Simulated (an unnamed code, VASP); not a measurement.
## One calculation of PbS, two programs

```
Pb S
1.0
     2.27580    1.31393    3.71846
    -2.27580    1.31393    3.71846
     0.00000   -2.62786    3.71846
Pb S
1 1
Cartesian
  0.0000 0.0000 10.9386
  0.0000 0.0000 5.2992
```

Alike in both runs: task single point; functional PBE; k mesh 6 × 6 × 6; no spin polarisation.

|  | VASP | unnamed code |
| --- | --- | --- |
| version | VASP 6.6.1 | unnamed code |
| potentials or method | VASP PAW PBE potentials, release 64 (Pb_d, S) | scalar-relativistic, plane waves, PAW |
| plane-wave cutoff (eV) | 500 | 420 |
| occupations | fermi-dirac, width 0.1 eV | fermi-dirac |
| valence electrons in the cell | 20 | 20 |

```csv
,VASP,unnamed code,unnamed code less VASP
gap on the k mesh at the Fermi level (eV),0.97,0.97,-0.004
least direct gap on the mesh (eV),0.97,0.97,-0.004
pressure (GPa),-7.0,-6.9,+0.06
rms of the force components (eV/Å),0.047,0.047,0.0000
```

Atom by atom the forces differ by 0.000 eV/Å (rms over components).

Spin-orbit coupling is off throughout.

How long it took:

- unnamed code: 5.4 s of wall time on 1 thread (processor not recorded), started by `dft run input.yaml --threads 1 --pin off --max-ram 1331MiB --backend cpu --events-out ev --progress --plain --runs-dir out`.

Each time is that of a single run on a host shared with other jobs, which can slow it. A run may also have computed things that aren't shown. The unnamed code was a development build.
